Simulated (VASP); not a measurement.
Here is a VASP 6.6.1 calculation.

The input INCAR:

```
SYSTEM = Au
PREC = Accurate
ENCUT = 400
EDIFF = 1E-8
ISMEAR = -1
SIGMA = 0.03
LREAL = .FALSE.
LASPH = .TRUE.
NELM = 120
ALGO = Normal
ISIF = 2
LWAVE = .FALSE.
LCHARG = .FALSE.
GGA = PE
LEFG = .TRUE.
NBANDS = 18
GGA_COMPAT = .FALSE.
```

File KPOINTS:

```
regular mesh
0
G
  14 14 8
  0 0 0
```

Contents of POSCAR:

```
Au
1.0
    2.8999984104      0.0000000000      0.0000000000
   -1.4499992052      2.5114722944      0.0000000000
    0.0000000000      0.0000000000      4.9288000000
Au
2
Direct
    0.3333333333      0.6666666667      0.7500000000
    0.6666666667      0.3333333333      0.2500000000
```

Potentials or basis: VASP PAW PBE potentials, release 64 (Au).

The run is started by

```console
$ cat potpaw_PBE.64/Au/POTCAR > POTCAR
$ mpirun -np 1 vasp_std > vasp.out
```

Estimate the band gap on the k mesh.

zero (bands 11 and 12 overlap by 6.33 eV).

What does it give for the pressure?

0.5 GPa.

Electric field gradients, principal values (V/Å²):
| atom | least | middle | greatest (by size) |
| --- | --- | --- | --- |
| 1 Au | -10.982 | -10.983 | 21.965 |
| 2 Au | -10.982 | -10.983 | 21.965 |

Caveat: the cell differs from its parent crystal (zz strain of +1 %); without QUAD_EFG the Cq values of the log hold for a quadrupole moment of 1 mb, not for the nuclei; spin-orbit coupling is left out, which moves the levels of the heavy elements.

Time and hardware: the VASP run behind this (2 atoms in its input) needed 36 s of wall time on one MPI rank of Intel Xeon 8259CL. The host was shared with other jobs.
